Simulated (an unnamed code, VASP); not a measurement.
**One calculation of GaN, two programs**

Contents of POSCAR:

```
GaN
1.0
    2.2535006075     -2.2535006075      0.0000000000
    2.2535006075      0.0000000000     -2.2535006075
    9.3894356312      8.8262858294      8.8262858294
Ga N
6 6
Direct
    0.6614631933      0.6614631933      0.0624666667
   -0.0746201400     -0.0746201400      0.8958000000
    0.3142465267      0.3142465267      0.2291333333
    0.6198131933      0.6198131933      0.5624666667
   -0.0329701400     -0.0329701400      0.3958000000
    0.2725965267      0.2725965267      0.7291333333
    0.6302256933      0.6302256933      0.4374666667
    0.9774423600      0.9774423600      0.2708000000
    0.2830090267      0.2830090267      0.6041333333
    0.5885756933      0.5885756933      0.9374666667
   -0.0642076400     -0.0642076400      0.7708000000
    0.3246590267      0.3246590267      0.1041333333
```

The input INCAR.step1:

```
SYSTEM = GaN
PREC = Accurate
ENCUT = 520
ISMEAR = 0
SIGMA = 0.05
LREAL = .False.
LASPH = .True.
NELM = 100
NBANDS = 66
GGA = PE
ALGO = Normal
EDIFF = 1E-4
LWAVE = .True.
LCHARG = .False.
```

INCAR.step2

```
SYSTEM = GaN
PREC = Accurate
ENCUT = 520
EDIFF = 1E-6
ISMEAR = 0
SIGMA = 0.05
LREAL = .False.
LASPH = .True.
NELM = 100
ALGO = Normal
ISIF = 2
LWAVE = .False.
LCHARG = .False.
METAGGA = R2SCAN
LMIXTAU = .True.
NBANDS = 66
ISTART = 1
```

The input KPOINTS:

```
Automatic mesh
0
Gamma
  10 10 2
  0 0 0
```

Input for the unnamed code:

```yaml
crystal:
  lattice:
    - [2.2535006075, -2.2535006075, 0.0]
    - [2.2535006075, 0.0, -2.2535006075]
    - [9.3894356312, 8.8262858294, 8.8262858294]
  atoms:
    - { symbol: Ga, position: [0.6614631933, 0.6614631933, 0.0624666667] }
    - { symbol: Ga, position: [-0.07462014, -0.07462014, 0.8958] }
    - { symbol: Ga, position: [0.3142465267, 0.3142465267, 0.2291333333] }
    - { symbol: Ga, position: [0.6198131933, 0.6198131933, 0.5624666667] }
    - { symbol: Ga, position: [-0.03297014, -0.03297014, 0.3958] }
    - { symbol: Ga, position: [0.2725965267, 0.2725965267, 0.7291333333] }
    - { symbol: "N", position: [0.6302256933, 0.6302256933, 0.4374666667] }
    - { symbol: "N", position: [0.97744236, 0.97744236, 0.2708] }
    - { symbol: "N", position: [0.2830090267, 0.2830090267, 0.6041333333] }
    - { symbol: "N", position: [0.5885756933, 0.5885756933, 0.9374666667] }
    - { symbol: "N", position: [-0.06420764, -0.06420764, 0.7708] }
    - { symbol: "N", position: [0.3246590267, 0.3246590267, 0.1041333333] }
basis:
  ecutwfc: 500
kpoints:
  mp_grid: { grid: [10, 10, 2] }
hamiltonian:
  xc: r2scan
scf:
  occupations: { method: gaussian, width: 0.05 }
output:
  forces: true
  stress: true
  eigenvalues: true
```

Alike in both runs: task single point; functional r2SCAN; k mesh 10 × 10 × 2; occupations gaussian, width 0.05 eV; no spin polarisation.

```csv
,VASP,unnamed code
version,VASP 6.6.1,unnamed code
potentials or method,"VASP PAW PBE potentials, release 64 (Ga_d, N), cutoff 520 eV","scalar-relativistic, plane waves, PAW"
valence electrons in the cell,108,108
```

VASP gave:

* gap on the k mesh at the Fermi level (eV): 1.95
* least direct gap on the mesh (eV): 1.95
* pressure (GPa): -0.4
* traceless stress, the component that is largest in VASP (GPa): -2.48
* rms of the force components (eV/Å): 0.197

**Question.** Which values does the unnamed code return?

**Answer.** gap on the k mesh at the Fermi level (eV): 1.96; least direct gap on the mesh (eV): 1.96; pressure (GPa): -1.4; traceless stress, the component that is largest in VASP (GPa): -2.52; rms of the force components (eV/Å): 0.198.

VASP's potentials were made for PBE, not for r2SCAN. Atom by atom the forces differ by 0.007 eV/Å (rms over components).

Cost of the runs:

|  | unnamed code | VASP |
| --- | --- | --- |
| wall time | 57 s | not given |
| run on | 2 threads | 1 core |
| processor | Arm Neoverse V1 | Intel Xeon 8259CL |
| launch command | `dft run input.yaml --threads 2 --pin off --max-ram 5120MiB --backend cpu --events-out ev --progress --plain --runs-dir out` | `mpirun -np 1 vasp_std > vasp.out` |

Each run was timed once on a host shared with other jobs, which can slow it. A time includes anything else that the run computed. The unnamed code was a development build.
